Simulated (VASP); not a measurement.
# LiH3C3N3ClO3 (R3m) in VASP: single point with PBE

Aim: the single point of LiH3C3N3ClO3 with PBE.

All numbers are computed with VASP 6.6.1; they aren't measurements. Logs are shortened: lines on timing, memory, paths and dates and some standing lists are left out, and cuts for length are marked.

**1. The cell of the first run**

Symmetry: R3m, No. 160, trigonal system. Conventional cell: a = 7.708 Å, b = 7.708 Å, c = 9.448 Å, α = 90.00°, β = 90.00°, γ = 120.00°. Li (site symmetry 3m) has 3 O at 1.91 Å and 1 Cl at 2.38 Å within 2.5 Å. H (site symmetry m) has 1 N at 1.04 Å within 1.4 Å. C (site symmetry m) has 1 O at 1.23 Å and 2 N at 1.37 Å within 1.6 Å. Within 1.4 Å of N (site symmetry m) lie 1 H at 1.04 Å and 2 C at 1.37 Å. Within 2.7 Å of Cl (site symmetry 3m) lie 3 H at 2.07 Å and 1 Li at 2.38 Å. O (site symmetry m) has 1 C at 1.23 Å within 1.6 Å.

**2. Single point, PBE**

Input file INCAR:

```
PREC = Accurate
ENCUT = 520
EDIFF = 1E-6
ISMEAR = -1
SIGMA = 0.02
LREAL = False
LASPH = True
NELM = 60
ALGO = Normal
ISIF = 2
LWAVE = False
LCHARG = False
GGA = PE
NBANDS = 42
```

Input file KPOINTS:

```
regular mesh
0
Gamma
  5 5 5
```

Input file POSCAR:

```
LiH3C3N3ClO3
1.0
    3.8539500000      2.2250790699      3.1494333333
   -3.8539500000      2.2250790699      3.1494333333
    0.0000000000     -4.4501581399      3.1494333333
Li H C N Cl O
1 3 3 3 1 3
Direct
    0.8935570522      0.8935570522      0.8935570522
    0.4701276186      0.9345646756      0.4701276186
    0.4701276186      0.4701276186      0.9345646756
    0.9345646756      0.4701276186      0.4701276186
    0.1829994975      0.1829994975      0.4991906201
    0.4991906201      0.1829994975      0.1829994975
    0.1829994975      0.4991906201      0.1829994975
    0.3887882667      0.0876036429      0.3887882667
    0.3887882667      0.3887882667      0.0876036429
    0.0876036429      0.3887882667      0.3887882667
    0.6420367970      0.6420367970      0.6420367970
    0.0915172578      0.0915172578      0.6837152643
    0.6837152643      0.0915172578      0.0915172578
    0.0915172578      0.6837152643      0.0915172578
```

Potentials or basis: VASP PAW PBE potentials, release 64 (Li_sv, H, C, N, Cl, O).

Started as:

```bash
> cat potpaw_PBE.64/Li_sv/POTCAR potpaw_PBE.64/H/POTCAR potpaw_PBE.64/C/POTCAR potpaw_PBE.64/N/POTCAR potpaw_PBE.64/Cl/POTCAR potpaw_PBE.64/O/POTCAR > POTCAR
> mpirun -np 1 vasp_std > vasp.out
```

OUTCAR:

```text
PREC = Accurate
   ENCUT = 520
   EDIFF = 1E-6
   ISMEAR = -1
   LREAL = False
   LASPH = True
   NELM = 60
   ISIF = 2
   GGA = PE

 ion  position               nearest neighbor table
   1  0.894  0.894  0.894-  12 1.91  13 1.91  14 1.91  11 2.38
   2  0.470  0.935  0.470-   8 1.04
   3  0.470  0.470  0.935-   9 1.04
   4  0.935  0.470  0.470-  10 1.04
   5  0.183  0.183  0.499-  12 1.23  10 1.37   8 1.37
   6  0.499  0.183  0.183-  13 1.23   8 1.37   9 1.37
   7  0.183  0.499  0.183-  14 1.23  10 1.37   9 1.37
   8  0.389  0.088  0.389-   2 1.04   6 1.37   5 1.37
   9  0.389  0.389  0.088-   3 1.04   6 1.37   7 1.37
  10  0.088  0.389  0.389-   4 1.04   7 1.37   5 1.37
  11  0.642  0.642  0.642-   1 2.38
  12  0.092  0.092  0.684-   5 1.23   1 1.91
  13  0.684  0.092  0.092-   6 1.23   1 1.91
  14  0.092  0.684  0.092-   7 1.23   1 1.91

  LATTYP: Found a trigonal (rhomboedric) cell.
 ALAT       =     5.4518655331
 COS(alpha) =     0.0005711630

  Lattice vectors:

 A1 = (   3.8539500000,   2.2250790699,   3.1494333333)
 A2 = (  -3.8539500000,   2.2250790699,   3.1494333333)
 A3 = (   0.0000000000,  -4.4501581399,   3.1494333333)

Analysis of symmetry for initial positions (statically):
=====================================================================
 Subroutine PRICEL returns:
 Original cell was already a primitive cell.

 Routine SETGRP: Setting up the symmetry group for a
 trigonal (rhombohedral) supercell.

 Subroutine GETGRP returns: Found  6 space group operations
 (whereof  6 operations were pure point group operations)
 out of a pool of 12 trial point group operations.

The static configuration has the point symmetry C_3v.

Analysis of symmetry for dynamics (positions and initial velocities):
=====================================================================
 Subroutine PRICEL returns:
 Original cell was already a primitive cell.

 Routine SETGRP: Setting up the symmetry group for a
 trigonal (rhombohedral) supercell.

 Subroutine GETGRP returns: Found  6 space group operations
 (whereof  6 operations were pure point group operations)
 out of a pool of 12 trial point group operations.

The dynamic configuration has the point symmetry C_3v.

 Subroutine INISYM returns: Found  6 space group operations
 (whereof  6 operations are pure point group operations),
 and found     1 'primitive' translations

----------------------------------------------------------------------------------------

                                     Primitive cell

  volume of cell :     162.0448

  direct lattice vectors                    reciprocal lattice vectors
     3.853950000  2.225079070  3.149433333     0.129737023  0.074903705  0.105839146
    -3.853950000  2.225079070  3.149433333    -0.129737023  0.074903705  0.105839146
     0.000000000 -4.450158140  3.149433333     0.000000000 -0.149807410  0.105839146

  length of vectors
     5.451865533  5.451865533  5.451865533     0.183423513  0.183423513  0.183423513

  position of ions in fractional coordinates (direct lattice)
     0.893557052  0.893557052  0.893557052
     0.470127619  0.934564676  0.470127619
     0.470127619  0.470127619  0.934564676
     0.934564676  0.470127619  0.470127619
     0.182999497  0.182999497  0.499190620
     0.499190620  0.182999497  0.182999497
     0.182999497  0.499190620  0.182999497
     0.388788267  0.087603643  0.388788267
     0.388788267  0.388788267  0.087603643
     0.087603643  0.388788267  0.388788267
     0.642036797  0.642036797  0.642036797
     0.091517258  0.091517258  0.683715264
     0.683715264  0.091517258  0.091517258
     0.091517258  0.683715264  0.091517258

  ion indices of the primitive-cell ions
   primitive index   ion index
                 1           1
                 2           2
                 3           3
                 4           4
                 5           5
                 6           6
                 7           7
                 8           8
                 9           9
                10          10
                11          11
                12          12
                13          13
                14          14

----------------------------------------------------------------------------------------

 KPOINTS: regular mesh

Automatic generation of k-mesh.
 Grid dimensions read from file:
 generate k-points for:    5    5    5

 Generating k-lattice:

  Cartesian coordinates                     Fractional coordinates (reciprocal lattice)
     0.025947405  0.014980741  0.021167829     0.200000000  0.000000000  0.000000000
    -0.025947405  0.014980741  0.021167829     0.000000000  0.200000000  0.000000000
     0.000000000 -0.029961482  0.021167829     0.000000000  0.000000000  0.200000000

  Length of vectors
     0.036684703  0.036684703  0.036684703

  Shift w.r.t. Gamma in fractional coordinates (k-lattice)
     0.000000000  0.000000000  0.000000000

 Subroutine IBZKPT returns following result:
 ===========================================

 Found     19 irreducible k-points:

 Following reciprocal coordinates:
            Coordinates               Weight
  0.000000  0.000000  0.000000      1.000000
  0.200000 -0.000000 -0.000000      6.000000
  0.400000 -0.000000  0.000000      6.000000
  0.200000  0.200000  0.000000      6.000000
  0.400000  0.200000  0.000000     12.000000
 -0.400000  0.200000  0.000000     12.000000
[... 11 lines left out ...]
  0.400000  0.400000  0.400000      2.000000
 -0.400000  0.400000  0.400000      6.000000
   k-points           NKPTS =     19   k-points in BZ     NKDIM =     19   number of bands    NBANDS=     42
   number of dos      NEDOS =    301   number of ions     NIONS =     14
   total plane-waves  NPLWV =  74088
   dimension x,y,z NGX =    42 NGY =   42 NGZ =   42
   dimension x,y,z NGXF=    84 NGYF=   84 NGZF=   84
   ions per type =               1   3   3   3   1   3
   NGX,Y,Z   is equivalent  to a cutoff of  12.81, 12.81, 12.81 a.u.
   NGXF,Y,Z  is equivalent  to a cutoff of  25.61, 25.61, 25.61 a.u.
 SYSTEM =  unknown system
   PREC   = accura    normal or accurate (medium, high low for compatibility)
   ISTART =      0    job   : 0-new  1-cont  2-samecut
   ICHARG =      2    charge: 1-file 2-atom 10-const
   ISPIN  =      1    spin polarized calculation?
   LNONCOLLINEAR =      F non collinear calculations
   LSORBIT =      F    spin-orbit coupling
   LASPH  =      T    aspherical Exc in radial PAW
   ENCUT  =  520.0 eV  38.22 Ry    6.18 a.u.  10.14 10.14 10.14*2*pi/ulx,y,z
   NELM   =     60;   NELMIN=  2; NELMDL= -5     # of ELM steps
   EDIFF  = 0.1E-05   stopping-criterion for ELM
   LREAL  =      F    real-space projection
   EDIFFG = 0.1E-04   stopping-criterion for IOM
   NSW    =      0    number of steps for IOM
   IBRION =     -1    ionic relax: 0-MD 1-quasi-New 2-CG
   NFREE  =      0    steps in history (QN), initial steepest desc. (CG)
   ISIF   =      2    stress and relaxation
   ISYM   =      2    0-nonsym 1-usesym 2-fastsym
   POTIM  = 0.5000    time-step for ionic-motion
   TEBEG  =    0.0;   TEEND  =   0.0 temperature during run
   PSTRESS=    0.0 pullay stress
   NELECT =      58.0000    total number of electrons
   NUPDOWN=      -1.0000    fix difference up-down
   EMIN   =  10.00;   EMAX   =-10.00  energy-range for DOS
   EFERMI =   0.00;   METHOD = LEGACY
   ISMEAR =    -1;   SIGMA  =   0.02  broadening in eV -4-tet -1-fermi 0-gaus
   EFERMI_NEDOS =   21; number of points for ismear=-14 and -15
   IALGO  =     38    algorithm
   IMIX   =      4    mixing-type and parameters
     AMIX     =   0.40;   BMIX     =  1.00
     AMIX_MAG =   1.60;   BMIX_MAG =  1.00
  volume/ion in A,a.u.               =      11.57        78.11
  Fermi-wavevector in a.u.,A,eV,Ry     =   1.162356  2.196534 18.382438  1.351071
  Thomas-Fermi vector in A             =   2.298918
   LORBIT       =      0    0 simple, 1 ext, 2 COOP (PROOUT), +10 PAW based schemes
   GGA     = PE    functional components
   LHFCALC =     F    Hartree Fock is set to
   AEXX    =    0.0000 exact exchange contribution
   IVDW    =     0    specifies the selected vdW correction
   LEPSILON=     F    determine dielectric tensor
   LRPA    =     F    only Hartree local field effects (RPA)
 non-spin polarized calculation
  energy-cutoff  :      520.00
  volume of cell :      162.04
 maximum number of plane-waves:      4385
 NGX is ok and might be reduce to    42
   NGX = 21   NGY = 21   NGZ = 21

 number of electron      57.9999984 magnetization

 Free energy of the ion-electron system (eV)
  ---------------------------------------------------
  ext. energy  EPLUGINS =         0.00000000
  ---------------------------------------------------
  free energy    TOTEN  =       -93.33419553 eV

  energy without entropy =      -93.33419553  energy(sigma->0) =      -93.33419553

 E-fermi :  -0.3071     XC(G=0):  -8.2710

 val. band max:       -0.7843664248   @ k =   0.4000   0.4000   0.4000
 cond. band min:       3.9044635934   @ k =   0.4000  -0.0000   0.0000
 fundamental gap:      4.6888300182
 Fermi energy:        -0.3071036118

 k-point     1 :       0.0000    0.0000    0.0000
  band No.  band energies     occupation
      1     -43.1388      2.00000
      2     -22.2111      2.00000
      3     -21.2662      2.00000
      4     -21.2662      2.00000
      5     -19.0556      2.00000
      6     -17.6086      2.00000
[... 33 lines left out ...]
     40      10.0131      0.00000
     41      10.6019      0.00000

 k-point     2 :       0.2000   -0.0000   -0.0000
  band No.  band energies     occupation
      1     -43.1388      2.00000
      2     -22.2005      2.00000
      3     -21.2802      2.00000
      4     -21.2656      2.00000
      5     -19.0567      2.00000
      6     -17.6094      2.00000
[... 33 lines left out ...]
     40      10.1920      0.00000
     41      10.4364      0.00000

 k-point     3 :       0.4000   -0.0000    0.0000
  band No.  band energies     occupation
      1     -43.1388      2.00000
      2     -22.1827      2.00000
      3     -21.3035      2.00000
      4     -21.2646      2.00000
      5     -19.0584      2.00000
      6     -17.6105      2.00000
[... 33 lines left out ...]
     40      10.2719      0.00000
     41      10.3823      0.00000

 k-point     4 :       0.2000    0.2000    0.0000
  band No.  band energies     occupation
      1     -43.1388      2.00000
      2     -22.1918      2.00000
      3     -21.2810      2.00000
      4     -21.2739      2.00000
      5     -19.0619      2.00000
      6     -17.6115      2.00000
[... 605 lines left out ...]
     40       9.7751      0.00000
     41      10.1937      0.00000

 k-point    18 :       0.4000    0.4000    0.4000
  band No.  band energies     occupation
      1     -43.1388      2.00000
      2     -22.1424      2.00000
      3     -21.3022      2.00000
      4     -21.3022      2.00000
      5     -19.0977      2.00000
      6     -17.5921      2.00000
[... 33 lines left out ...]
     40       9.9804      0.00000
     41       9.9804      0.00000

 k-point    19 :      -0.4000    0.4000    0.4000
  band No.  band energies     occupation
      1     -43.1388      2.00000
      2     -22.1403      2.00000
      3     -21.3063      2.00000
      4     -21.3023      2.00000
      5     -19.0935      2.00000
      6     -17.5957      2.00000
[... 33 lines left out ...]
     40       9.8329      0.00000
     41      10.1087      0.00000
 [bands above 41 left out]

------------------------ aborting loop because EDIFF is reached ----------------------------------------

  FORCE on cell =-STRESS in cart. coord.  units (eV):
  Direction    XX          YY          ZZ          XY          YZ          ZX
  --------------------------------------------------------------------------------------
  -------------------------------------------------------------------------------------
  Total        2.3310468      2.3310468      1.2786899      0.0000000     -0.0000000      0.0000000
  in kB       23.0476360     23.0476360     12.6427226      0.0000000     -0.0000000      0.0000000
  external PRESSURE =      19.5793316 kB  Pullay stress =       0.0000000 kB

 VOLUME and BASIS-vectors are now :
 -----------------------------------------------------------------------------
  energy-cutoff  :      520.00
  volume of cell :      162.04
      direct lattice vectors                 reciprocal lattice vectors
     3.853950000  2.225079070  3.149433333     0.129737023  0.074903705  0.105839146
    -3.853950000  2.225079070  3.149433333    -0.129737023  0.074903705  0.105839146
     0.000000000 -4.450158140  3.149433333     0.000000000 -0.149807410  0.105839146

 POSITION                                       TOTAL-FORCE (eV/Angst)
 -----------------------------------------------------------------------------------
      0.00000     -0.00000      8.44260         0.000000     -0.000000      0.017858
     -1.78992      1.03341      5.90462        -0.012363      0.007138      0.002385
      0.00000     -2.06682      5.90462         0.000000     -0.014276      0.002385
      1.78992      1.03341      5.90462         0.012363      0.007138      0.002385
      0.00000     -1.40710      2.72486         0.000000      0.352586     -0.001839
      1.21858      0.70355      2.72486        -0.305348     -0.176293     -0.001839
     -1.21858      0.70355      2.72486         0.305348     -0.176293     -0.001839
      1.16075     -0.67016      2.72483         0.040871     -0.023597      0.004046
      0.00000      1.34032      2.72483         0.000000      0.047193      0.004046
     -1.16075     -0.67016      2.72483        -0.040871     -0.023597      0.004046
      0.00000     -0.00000      6.06616         0.000000      0.000000     -0.004307
      0.00000     -2.63537      2.72977         0.000000     -0.407463     -0.009109
      2.28230      1.31769      2.72977         0.352873      0.203731     -0.009109
     -2.28230      1.31769      2.72977        -0.352873      0.203731     -0.009109
 -----------------------------------------------------------------------------------
    total drift:                               -0.000000      0.000003      0.001240

  FREE ENERGIE OF THE ION-ELECTRON SYSTEM (eV)
  ---------------------------------------------------
  free  energy   TOTEN  =       -93.3341955274 eV

  energy  without entropy=      -93.3341955274  energy(sigma->0) =      -93.33419553
```

It took 92 s on 1 thread of Intel Xeon Platinum 8488C (Sapphire Rapids), shared host; peak memory 0.33 GiB.

Results:

```
Free energy            : -93.3342 eV
Largest force          : 0.408 eV/Å
Band gap on the k mesh : 4.69 eV, indirect (least direct gap 4.83 eV)
```

Forces in eV/Å, atoms in the order of the input:
```
Li   0.000  0.000  0.018
H   -0.012  0.007  0.002
H    0.000 -0.014  0.002
H    0.012  0.007  0.002
C    0.000  0.353 -0.002
C   -0.305 -0.176 -0.002
C    0.305 -0.176 -0.002
N    0.041 -0.024  0.004
N    0.000  0.047  0.004
N   -0.041 -0.024  0.004
Cl   0.000  0.000 -0.004
O    0.000 -0.407 -0.009
O    0.353  0.204 -0.009
O   -0.353  0.204 -0.009
```

Levels at points of the mesh, in eV from the valence-band top:
```
           k point  band 27  band 28  band 29  band 30  band 31  band 32
(0.00, 0.00, 0.00)    -0.27    -0.27    -0.04     4.92     4.92     6.23
```

Caveat: the cutoff is under 1.25 times the usual one of these potentials, so pressure, stress and relaxed cells hold a basis-set (Pulay) error. A hybrid or GW would open this gap; PBE tends to underestimate it.
